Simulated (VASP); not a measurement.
Set up this calculation in VASP 6.6.1, as the native input.

```yaml
Task: relaxation of cell and atoms
Functional: PBEsol
Potentials_or_basis: VASP PAW PBE potentials, release 64 (Au)
Cutoff: 500 eV
k_mesh: 16 × 16 × 16
Occupations: fermi-dirac, width 0.15 eV
Spin: no spin polarisation
Dipole_correction: no
Further_INCAR_settings: ALGO = Normal; EDIFF = 1e-07; IBRION = 2; EDIFFG = -0.001; NSW = 80; ISIF = 3
```

The structure of Au lies in POSCAR:

```
Au
1.0
    0.0000000000      2.0413180748      2.0413180748
    2.0413180748      0.0000000000      2.0413180748
    2.0413180748      2.0413180748      0.0000000000
Au
1
Direct
    0.0000000000      0.0000000000      0.0000000000
```

These files were run (other wordings do the same):

INCAR

```
PREC     = Accurate       # precision mode
ENCUT    = 500            # plane-wave cutoff, eV
EDIFF    = 1E-7           # SCF threshold, eV
ISMEAR   = -1             # smearing method
SIGMA    = 0.15           # smearing width, eV
LREAL    = False          # projectors in reciprocal space
LASPH    = True           # aspherical terms in the spheres
NELM     = 120            # most SCF steps
ALGO     = Normal         # electronic algorithm
ISIF     = 3              # what is computed and relaxed
LWAVE    = False          # write WAVECAR
LCHARG   = False          # write CHGCAR
GGA      = PS             # functional
IBRION   = 2              # ionic algorithm
NSW      = 80             # ionic steps
EDIFFG   = -0.001         # ionic threshold
GGA_COMPAT= False        
NELMIN   = 4
```

KPOINTS

```
Automatic mesh
0
Gamma
  16 16 16
```

Potentials or basis: VASP PAW PBE potentials, release 64 (Au).

The run is started by

```sh
$ cat potpaw_PBE.64/Au/POTCAR > POTCAR
$ mpirun -np 1 vasp_std > vasp.out
```

Results of the run:

The relaxed volume is 16.99 Å³/atom and the relaxed cell is a = 2.886 Å, b = 2.886 Å, c = 2.886 Å, α = 60.00°, β = 60.00°, γ = 60.00°. The space group after relaxing (to 0.1 Å) is Fm-3m (No. 225) and the energy gained by relaxing is 0.0 meV/atom. The ionic steps are 3 and the pressure after relaxing is 0.0 GPa. The band gap on the k mesh is zero (an odd number of electrons rules out a gap without spin polarisation).

Caveat: the PAW data sets were made with another functional, which shifts forces and pressure a little; spin-orbit coupling is left out, which moves the levels of the heavy elements.

Run time: 31 s on 1 thread of Intel Xeon 8481C, on a shared host, peak memory 0.16 GiB.
